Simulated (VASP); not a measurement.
# MgO (Fm-3m) in VASP: vibrations by perturbation theory with PBEsol

Aim: the vibrations by perturbation theory of MgO with PBEsol.

Everything below comes from runs of VASP 6.6.1. Logs are shortened: lines on timing, memory, paths and dates and some standing lists are left out, and cuts for length are marked.

### 1 The cell of the first run

It takes space group Fm-3m (No. 225, cubic). Conventional cell: a = 4.186 Å, b = 4.186 Å, c = 4.186 Å, α = 90.00°, β = 90.00°, γ = 90.00°. Mg (site symmetry m-3m) has 6 O at 2.09 Å within 2.8 Å. Within 2.8 Å of O (site symmetry m-3m) lie 6 Mg at 2.09 Å.

### 2 Vibrations by perturbation theory, PBEsol (9.17 Å³/atom)

Input file INCAR:

```
ALGO = Normal
EDIFF = 1E-8
ENCUT = 600
GGA = PS
GGA_COMPAT = F
IBRION = 8
ISIF = 2
ISMEAR = 0
LASPH = T
LCHARG = F
LEPSILON = T
LREAL = F
LWAVE = F
NBANDS = 11
NELM = 120
NSW = 1
PREC = Accurate
SIGMA = 0.01
```

Input file KPOINTS:

```
k-points
0
Gamma
  10 10 10
```

Input file POSCAR:

```
MgO
1.0
    0.0000000000      2.0929872340      2.0929872340
    2.0929872340      0.0000000000      2.0929872340
    2.0929872340      2.0929872340      0.0000000000
Mg O
1 1
Direct
    0.0000000000      0.0000000000      0.0000000000
    0.5000000000      0.5000000000      0.5000000000
```

Potentials or basis: VASP PAW PBE potentials, release 64 (Mg, O).

Run with:

```sh
$ cat potpaw_PBE.64/Mg/POTCAR potpaw_PBE.64/O/POTCAR > POTCAR
$ mpirun -np 1 vasp_std > vasp.out
```

OUTCAR:

```text
EDIFF = 1E-8
   ENCUT = 600
   GGA = PS
   IBRION = 8
   ISIF = 2
   ISMEAR = 0
   LASPH = T
   LEPSILON = T
   LREAL = F
   NELM = 120
   NSW = 1
   PREC = Accurate

 ion  position               nearest neighbor table
   1  0.000  0.000  0.000-   2 2.09   2 2.09   2 2.09   2 2.09   2 2.09   2 2.09
   2  0.500  0.500  0.500-   1 2.09   1 2.09   1 2.09   1 2.09   1 2.09   1 2.09

  LATTYP: Found a face centered cubic cell.
 ALAT       =     4.1859744680

  Lattice vectors:

 A1 = (   0.0000000000,   2.0929872340,   2.0929872340)
 A2 = (   2.0929872340,   0.0000000000,   2.0929872340)
 A3 = (   2.0929872340,   2.0929872340,   0.0000000000)

Analysis of symmetry for initial positions (statically):
=====================================================================
 Subroutine PRICEL returns:
 Original cell was already a primitive cell.

 Routine SETGRP: Setting up the symmetry group for a
 face centered cubic supercell.

 Subroutine GETGRP returns: Found 48 space group operations
 (whereof 48 operations were pure point group operations)
 out of a pool of 48 trial point group operations.

The static configuration has the point symmetry O_h .

Analysis of symmetry for dynamics (positions and initial velocities):
=====================================================================
 Subroutine PRICEL returns:
 Original cell was already a primitive cell.

 Routine SETGRP: Setting up the symmetry group for a
 face centered cubic supercell.

 Subroutine GETGRP returns: Found 48 space group operations
 (whereof 48 operations were pure point group operations)
 out of a pool of 48 trial point group operations.

The dynamic configuration has the point symmetry O_h .

 Subroutine INISYM returns: Found 48 space group operations
 (whereof 48 operations are pure point group operations),
 and found     1 'primitive' translations

[... 569 lines left out ...]

 MACROSCOPIC STATIC DIELECTRIC TENSOR (including local field effects in DFT)
 ------------------------------------------------------
           3.143056    -0.000000     0.000000
          -0.000000     3.143056     0.000000
          -0.000000    -0.000000     3.143056
 ------------------------------------------------------

 PIEZOELECTRIC TENSOR (including local field effects)  for field in x, y, z        (e  Angst)
          XX          YY          ZZ          XY          YZ          ZX
  --------------------------------------------------------------------------------
  x     0.00000     0.00000     0.00000     0.00000     0.00000     0.00000
  y     0.00000     0.00000     0.00000     0.00000     0.00000     0.00000
  z     0.00000     0.00000     0.00000     0.00000     0.00000     0.00000

 PIEZOELECTRIC TENSOR (including local field effects)  for field in x, y, z        (C/m^2)
          XX          YY          ZZ          XY          YZ          ZX
  --------------------------------------------------------------------------------
  x     0.00000     0.00000     0.00000     0.00000     0.00000     0.00000
  y     0.00000     0.00000     0.00000     0.00000     0.00000     0.00000
  z     0.00000     0.00000     0.00000     0.00000     0.00000     0.00000

 BORN EFFECTIVE CHARGES (including local field effects) (in |e|, cummulative output)
 ---------------------------------------------------------------------------------
 ion    1
    1     1.95810    -0.00000     0.00000
    2    -0.00000     1.95810    -0.00000
    3     0.00000     0.00000     1.95810
 ion    2
    1    -1.95810     0.00000    -0.00000
    2     0.00000    -1.95810     0.00000
    3    -0.00000    -0.00000    -1.95810

 INTERNAL STRAIN TENSOR FOR ION    2 for displacements in x,y,z  (eV/Angst):
          X           Y           Z          XY          YZ          ZX
  --------------------------------------------------------------------------------
  x     0.00000     0.00000     0.00000     0.00000     0.00000     0.00000
  y     0.00000     0.00000     0.00000     0.00000     0.00000     0.00000
  z     0.00000     0.00000     0.00000     0.00000     0.00000     0.00000

 SECOND DERIVATIVES (NOT SYMMETRIZED)
 ------------------------------------
               1X          1Y          1Z          2X          2Y          2Z
  1X    -5.927405    0.000000    0.000000    5.927405    0.000000    0.000000
  1Y     0.000000   -5.927405    0.000000    0.000000    5.927405    0.000000
  1Z     0.000000    0.000000   -5.927405    0.000000    0.000000    5.927405
  2X     5.940436    0.000000    0.000000   -5.940436    0.000000    0.000000
  2Y     0.000000    5.940436    0.000000    0.000000   -5.940436    0.000000
  2Z     0.000000    0.000000    5.940436    0.000000    0.000000   -5.940436

 Eigenvectors and eigenvalues of the dynamical matrix
 ----------------------------------------------------

   1 f  =   12.261467 THz    77.041071 2PiTHz  408.998521 cm-1    50.709331 meV
             X         Y         Z           dx          dy          dz
      0.000000  0.000000  0.000000     0.000000    0.629641    0.000000
      2.092987  2.092987  2.092987     0.000000   -0.776886    0.000000
[... 21 lines left out ...]
   6 f/i=    0.006585 THz     0.041378 2PiTHz    0.219667 cm-1     0.027235 meV
             X         Y         Z           dx          dy          dz
      0.000000  0.000000  0.000000     0.000000    0.000000    0.776886
      2.092987  2.092987  2.092987     0.000000    0.000000    0.629641

--------------------------------------------------------------------------------------------------------

 MACROSCOPIC STATIC DIELECTRIC TENSOR IONIC CONTRIBUTION
 ------------------------------------------------------
           6.376209     0.000000    -0.000000
           0.000000     6.376209    -0.000000
          -0.000000    -0.000000     6.376209
 ------------------------------------------------------

 ELASTIC MODULI CONTR FROM IONIC RELAXATION (kBar)
 Direction    XX          YY          ZZ          XY          YZ          ZX
 --------------------------------------------------------------------------------
 XX           0.0000      0.0000      0.0000      0.0000      0.0000      0.0000
 YY           0.0000      0.0000      0.0000      0.0000      0.0000      0.0000
 ZZ           0.0000      0.0000      0.0000      0.0000      0.0000      0.0000
 XY           0.0000      0.0000      0.0000      0.0000      0.0000      0.0000
 YZ           0.0000      0.0000      0.0000      0.0000      0.0000      0.0000
 ZX           0.0000      0.0000      0.0000      0.0000      0.0000      0.0000
 --------------------------------------------------------------------------------

 PIEZOELECTRIC TENSOR IONIC CONTR  for field in x, y, z        (C/m^2)
          XX          YY          ZZ          XY          YZ          ZX
  --------------------------------------------------------------------------------
  x     0.00000     0.00000     0.00000     0.00000     0.00000     0.00000
  y     0.00000     0.00000     0.00000     0.00000     0.00000     0.00000
  z     0.00000     0.00000     0.00000     0.00000     0.00000     0.00000
```

OSZICAR:

```text
N       E                     dE             d eps       ncg     rms          rms(c)
DAV:   1     0.173299911951E+02    0.17330E+02   -0.49413E+03  1138   0.729E+02
DAV:   2    -0.131692618874E+02   -0.30499E+02   -0.29133E+02  1221   0.145E+02
[... 126 lines left out ...]
RMM:   6    -0.357871300473E+00    0.46053E-05   -0.52833E-08  3902   0.177E-03    0.915E-04
RMM:   7    -0.357862843770E+00    0.84567E-05   -0.65350E-09  3831   0.736E-04    0.830E-05
RMM:   8    -0.357862803478E+00    0.40293E-07   -0.37883E-10  3874   0.611E-05    0.284E-05
RMM:   9    -0.357862878491E+00   -0.75013E-07   -0.35811E-10  3939   0.413E-05    0.274E-06
RMM:  10    -0.357862851648E+00    0.26843E-07   -0.35042E-10  3524   0.101E-05    0.752E-07
RMM:  11    -0.357862853190E+00   -0.15422E-08   -0.37766E-10  2568   0.895E-06    0.691E-08
 Linear response finished
```

stdout:

```text
POSCAR found type information on POSCAR MgO
 POSCAR found :  2 types and       2 ions
 scaLAPACK will be used
 -----------------------------------------------------------------------------
|                                                                             |
|                                                                             |
[... 39 lines left out ...]
 first order change of Fermi-energy  -0.57535E-03
 force on displaced ion       1 direction 1 :  -5.927   0.000   0.000
 Born effective charge ion    1 direction 1 :   1.958   0.000   0.000
 Linear response progress:
 first order change of Fermi-energy   0.17810E-02
 force on displaced ion       2 direction 1 :  -5.940   0.000   0.000
 Born effective charge ion    2 direction 1 :  -1.958   0.000   0.000
 Born effective charges drift removed
 Linear response finished
```

Wall time 1.7 min (1 thread of Intel Xeon 8481C, shared host); peak memory 0.21 GiB.

What came out:

- Electronic dielectric tensor (diagonal): 3.14
- Born charges (mean of the diagonal): Mg +1.96; O -1.96 e
- Highest phonon frequency at Γ, LO-TO splitting left out: 409 cm⁻¹

Phonon frequencies in cm⁻¹ (negative: imaginary):
| q point | frequencies |
| --- | --- |
| (0.000, 0.000, 0.000) | 0 0 0 409 409 409 |

Electronic dielectric tensor:
```
3.14 0.00 0.00
0.00 3.14 0.00
0.00 0.00 3.14
```

Born effective charge tensors (e):
atom 1, Mg
```
1.96 0.00 0.00
0.00 1.96 0.00
0.00 0.00 1.96
```
atom 2, O
```
-1.96  0.00  0.00
 0.00 -1.96  0.00
 0.00  0.00 -1.96
```

Caveat: the cell stands under pressure or tension, which shifts response properties; the PAW data sets were made with another functional, which shifts forces and pressure a little.
